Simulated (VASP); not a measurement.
# GaAs (F-43m) in VASP: settings compared

Aim: see how the results for GaAs move with the level of theory and the settings. Levels: PBE, PBEsol+D3(BJ). Tasks: elastic constants.

Everything below comes from runs of VASP 6.6.1. Logs are shortened: lines on timing, memory, paths and dates and some standing lists are left out, and cuts for length are marked.

### Step 1. The cell of the first run

Symmetry: F-43m, No. 216, cubic system. The conventional cell has a = 5.654 Å, b = 5.654 Å, c = 5.654 Å, α = 90.00°, β = 90.00°, γ = 90.00°. Within 3.2 Å of As (site symmetry -43m) lie 4 Ga at 2.45 Å. Ga (site symmetry -43m) has 4 As at 2.45 Å within 3.2 Å.

### Step 2. Elastic constants, PBE

Input file INCAR:

```
  ALGO = Normal
  EDIFF = 1E-8
  ENCUT = 600
  GGA = PE
  IBRION = 6
  ISIF = 3
  ISMEAR = -1
  LASPH = T
  LCHARG = T
  LREAL = F
  LWAVE = F
  NBANDS = 16
  NELM = 100
  NFREE = 2
  NSW = 1
  POTIM = 0.015
  PREC = Accurate
  SIGMA = 0.05
```

Input file KPOINTS:

```
k-points
0
Gamma
  6 6 6
```

Input file POSCAR:

```
GaAs
1.0
    0.0000000000      2.8268500000      2.8268500000
    2.8268500000      0.0000000000      2.8268500000
    2.8268500000      2.8268500000      0.0000000000
As Ga
1 1
Direct
    0.7500000000      0.7500000000      0.7500000000
    0.0000000000      0.0000000000      0.0000000000
```

Potentials or basis: VASP PAW PBE potentials, release 64 (As, Ga_d).

On the command line:

```sh
cat potpaw_PBE.64/As/POTCAR potpaw_PBE.64/Ga_d/POTCAR > POTCAR
mpirun -np 1 vasp_std > vasp.out
```

OUTCAR:

```text
EDIFF = 1E-8
   ENCUT = 600
   GGA = PE
   IBRION = 6
   ISIF = 3
   ISMEAR = -1
   LASPH = T
   LREAL = F
   NELM = 100
   NFREE = 2
   NSW = 1
   POTIM = 0.015
   PREC = Accurate

 ion  position               nearest neighbor table
   1  0.750  0.750  0.750-   2 2.45   2 2.45   2 2.45   2 2.45
   2  0.000  0.000  0.000-   1 2.45   1 2.45   1 2.45   1 2.45

  LATTYP: Found a face centered cubic cell.
 ALAT       =     5.6537000000

  Lattice vectors:

 A1 = (   0.0000000000,   2.8268500000,   2.8268500000)
 A2 = (   2.8268500000,   0.0000000000,   2.8268500000)
 A3 = (   2.8268500000,   2.8268500000,   0.0000000000)

Analysis of symmetry for initial positions (statically):
=====================================================================
 Subroutine PRICEL returns:
 Original cell was already a primitive cell.

 Routine SETGRP: Setting up the symmetry group for a
 face centered cubic supercell.

 Subroutine GETGRP returns: Found 24 space group operations
 (whereof 24 operations were pure point group operations)
 out of a pool of 48 trial point group operations.

The static configuration has the point symmetry T_d .

Analysis of symmetry for dynamics (positions and initial velocities):
=====================================================================
 Subroutine PRICEL returns:
 Original cell was already a primitive cell.

 Routine SETGRP: Setting up the symmetry group for a
 face centered cubic supercell.

 Subroutine GETGRP returns: Found 24 space group operations
 (whereof 24 operations were pure point group operations)
 out of a pool of 48 trial point group operations.

The dynamic configuration has the point symmetry T_d .

[... 335 lines left out ...]

 k-point     1 :       0.0000    0.0000    0.0000
  band No.  band energies     occupation
      1     -10.8809      2.00000
      2     -10.8794      2.00000
      3     -10.8776      2.00000
      4     -10.8004      2.00000
      5     -10.8003      2.00000
      6      -8.7855      2.00000
[... 433 lines left out ...]
      3     -10.8533      2.00000
      4     -10.8039      2.00000
      5     -10.7952      2.00000
      6      -6.8965      2.00000
[... 8 lines left out ...]
     15      15.5090      0.00000
     16      15.8129      0.00000

 [... further k-points ...]

------------------------ aborting loop because EDIFF is reached ----------------------------------------

  FORCE on cell =-STRESS in cart. coord.  units (eV):
  Direction    XX          YY          ZZ          XY          YZ          ZX
  --------------------------------------------------------------------------------------
  -------------------------------------------------------------------------------------
  Total        0.9713478      0.9737575      0.9737575      0.0000000      0.1177653      0.0000000
  in kB       34.4466548     34.5321092     34.5321092      0.0000000      4.1762805      0.0000000
  external PRESSURE =      34.5036244 kB  Pullay stress =       0.0000000 kB
[... 17 lines left out ...]
  FREE ENERGIE OF THE ION-ELECTRON SYSTEM (eV)
  ---------------------------------------------------
  free  energy   TOTEN  =        -8.2257839543 eV

  energy  without entropy=       -8.2257232508  energy(sigma->0) =       -8.22575360

 INTERNAL STRAIN TENSORS FROM STRAINED CELLS
 ============================================

 INTERNAL STRAIN TENSOR FOR ION    1 for displacements in x,y,z  (eV/Angst):
          X           Y           Z          XY          YZ          ZX
  --------------------------------------------------------------------------------
  x     0.00000    -0.00000    -0.00000    -0.00000     7.86290     0.00000
  y     0.00000    -0.00000    -0.00000    -0.00000    -0.00000     7.86289
  z     0.00000    -0.00000     0.00000     7.86261    -0.00000    -0.00000

 INTERNAL STRAIN TENSORS FROM DISPLACED ATOMS
 ============================================

 INTERNAL STRAIN TENSOR FOR ION    1 for displacements in x,y,z  (eV/Angst):
          X           Y           Z          XY          YZ          ZX
  --------------------------------------------------------------------------------
  x     0.00000    -0.00000    -0.00000     0.00000     7.85183     0.00000
  y    -0.00000     0.00000    -0.00000     0.00000     0.00000     7.85183
  z    -0.00000    -0.00000     0.00000     7.85183     0.00000     0.00000

 INTERNAL STRAIN TENSOR FOR ION    2 for displacements in x,y,z  (eV/Angst):
          X           Y           Z          XY          YZ          ZX
  --------------------------------------------------------------------------------
  x    -0.00000    -0.00000    -0.00000     0.00000    -7.85251     0.00000
  y    -0.00000    -0.00000    -0.00000     0.00000     0.00000    -7.85251
  z    -0.00000    -0.00000    -0.00000    -7.85251     0.00000     0.00000

 Eigenvectors and eigenvalues of the dynamical matrix
 ----------------------------------------------------

   1 f  =    8.055326 THz    50.613105 2PiTHz  268.696746 cm-1    33.314136 meV
             X         Y         Z           dx          dy          dz
      4.240275  4.240275  4.240275    -0.018498   -0.574577    0.388536
      0.000000  0.000000  0.000000     0.019198    0.596315   -0.403235
[... 21 lines left out ...]
   6 f/i=    0.004731 THz     0.029726 2PiTHz    0.157808 cm-1     0.019566 meV
             X         Y         Z           dx          dy          dz
      4.240275  4.240275  4.240275     0.689396    0.190775   -0.083046
      0.000000  0.000000  0.000000     0.664265    0.183821   -0.080019

--------------------------------------------------------------------------------------------------------

 ELASTIC MODULI CONTR FROM IONIC RELAXATION (kBar)
 Direction    XX          YY          ZZ          XY          YZ          ZX
 --------------------------------------------------------------------------------
 XX          -0.0000     -0.0000     -0.0000     -0.0000     -0.0000     -0.0000
 YY          -0.0000     -0.0000     -0.0000     -0.0000     -0.0000     -0.0000
 ZZ          -0.0000     -0.0000     -0.0000     -0.0000     -0.0000     -0.0000
 XY          -0.0000     -0.0000     -0.0000   -228.0462      0.0000      0.0000
 YZ          -0.0000     -0.0000     -0.0000      0.0000   -228.0462      0.0000
 ZX          -0.0000     -0.0000     -0.0000      0.0000      0.0000   -228.0462
 --------------------------------------------------------------------------------

 TOTAL ELASTIC MODULI (kBar)
 Direction    XX          YY          ZZ          XY          YZ          ZX
 --------------------------------------------------------------------------------
 XX        1127.6596    533.8462    533.8462     -0.0000     -0.0000      0.0000
 YY         533.8462   1127.6596    533.8462     -0.0000     -0.0000     -0.0000
 ZZ         533.8462    533.8462   1127.6596     -0.0000     -0.0000      0.0000
 XY          -0.0000     -0.0000     -0.0000    550.6169      0.0000     -0.0000
 YZ          -0.0000     -0.0000     -0.0000      0.0000    550.6169     -0.0000
 ZX           0.0000     -0.0000      0.0000     -0.0000     -0.0000    550.6169
 --------------------------------------------------------------------------------
```

stdout:

```text
POSCAR found type information on POSCAR AsGa
 POSCAR found :  2 types and       2 ions
 scaLAPACK will be used
 LDA part: xc-table for (Slater+PW92), standard interpolation
 POSCAR, INCAR and KPOINTS ok, starting setup
 FFT: planning ... GRIDC
 FFT: planning ... GRID_SOFT
 FFT: planning ... GRID
 WAVECAR not read
 entering main loop
 Found     2 degrees of freedom:
 Adding 6 more for cell shape distortion
 Finite differences POTIM= 0.01500 DOF=   8
 bond charge predicted
 Finite differences progress:
 bond charge predicted
 Finite differences progress:
 bond charge predicted
 Finite differences progress:
 bond charge predicted
 Finite differences progress:
 bond charge predicted
 Finite differences progress:
 bond charge predicted
 Finite differences progress:
 bond charge predicted
 Finite differences progress:
 bond charge predicted
 Finite differences progress:
 bond charge predicted
 Finite differences progress:
 bond charge predicted
 Finite differences progress:
 bond charge predicted
 Finite differences progress:
 bond charge predicted
 Finite differences progress:
 bond charge predicted
 Finite differences progress:
 bond charge predicted
 Finite differences progress:
 bond charge predicted
 Finite differences progress:
 bond charge predicted
 Finite differences progress:
```

Run time: 11 min. Hardware: 1 thread of Intel Xeon 8259CL, shared host; peak memory 0.26 GiB.

Results:

* Elastic constants C11, C12, C44: 116, 57, 55 GPa
* Voigt bulk modulus: 77 GPa
* Highest phonon frequency at Γ, LO-TO splitting left out: 269 cm⁻¹

Phonon frequencies in cm⁻¹ (negative: imaginary):
| q point | frequencies |
| --- | --- |
| (0.000, 0.000, 0.000) | 0 0 0 269 269 269 |

Elastic tensor in Voigt notation (GPa, in the Cartesian axes of the cell as first typed):
```
116  57  57   0   0   0
 57 116  57   0   0   0
 57  57 116   0   0   0
  0   0   0  55   0   0
  0   0   0   0  55   0
  0   0   0   0   0  55
```

Clamped-ion elastic tensor (GPa):
```
116  57  57   0   0   0
 57 116  57   0   0   0
 57  57 116   0   0   0
  0   0   0  78   0   0
  0   0   0   0  78   0
  0   0   0   0   0  78
```

Note on the elastic constants: the cell is under a pressure of 3.4 GPa, the mean of the first three numbers on OUTCAR's first "in kB" line. That line isn't among those quoted here. By the convention of its IBRION = 6 tables, VASP leaves the pressure out of the nine constants of the upper-left block (C11, C12, …, C33). The slopes of stress against strain, which give the moduli and decide stability, include it. So 3.4 GPa was added to those nine, and the others, such as C44, are unchanged. That makes C11 116 GPa in place of 113, and the Voigt bulk modulus 77 GPa in place of 73. The table in the OUTCAR excerpt is as VASP printed it.

Caveat: the cell is under stress, which shifts elastic constants.

### Step 3. Elastic constants, PBEsol+D3(BJ)

Input file INCAR:

```
ALGO = Normal
EDIFF = 1E-8
ENCUT = 600
GGA = PS
IBRION = 6
ISIF = 3
ISMEAR = 0
IVDW = 12
LASPH = True
LCHARG = False
LREAL = False
LWAVE = False
NBANDS = 16
NELM = 60
NFREE = 2
NSW = 1
POTIM = 0.015
PREC = Accurate
SIGMA = 0.1
```

KPOINTS is that of step 2.

Input file POSCAR:

```
GaAs
1.0
    3.9977696088      0.0000000000      0.0000000000
    1.9988848044      3.4621700397      0.0000000000
    1.9988848044      1.1540566799      3.2641652169
As Ga
1 1
Direct
    0.7500000000      0.7500000000      0.7500000000
    0.0000000000      0.0000000000      0.0000000000
```

Potentials or basis: VASP PAW PBE potentials, release 64 (As, Ga_d).

On the command line:

```sh
cat potpaw_PBE.64/As/POTCAR potpaw_PBE.64/Ga_d/POTCAR > POTCAR
mpirun -np 1 vasp_std > vasp.out
```

It took 14 min on 1 thread of Intel Xeon 8259CL, shared host; peak memory 0.37 GiB.

It converged, with:

```yaml
Voigt_bulk_modulus: 67 GPa
Highest_phonon_frequency_at_Γ_LO-TO_splitting_left_out: 265 cm⁻¹
Dispersion_energy_per_atom: -0.299 eV
```

Phonon frequencies in cm⁻¹ (negative: imaginary):
```
              q point        frequencies
(0.000, 0.000, 0.000)  0 0 0 265 265 265
```

Elastic tensor in Voigt notation (GPa, in the Cartesian axes of the cell as first typed):
```
132  38  30  12   0   0
 38 132  30 -12   0   0
 30  30 140   0   0   0
 12 -12   0  39   0   0
  0   0   0   0  39  12
  0   0   0   0  12  47
```

Clamped-ion elastic tensor (GPa):
```
152  31  17  21   0   0
 31 152  17 -21   0   0
 17  17 167   0   0   0
 21 -21   0  46   0   0
  0   0   0   0  46  21
  0   0   0   0  21  60
```

Note on the elastic constants: here the cell is under a tension of 1.8 GPa (a pressure of −1.8 GPa), so 1.8 GPa was taken from the nine constants of the upper-left block (C11, C12, …, C33). That makes C11 132 GPa in place of 134, and the Voigt bulk modulus 67 GPa in place of 68.

Caveat: the cell is under stress, which shifts elastic constants; the PAW data sets were made with another functional, which shifts forces and pressure a little.
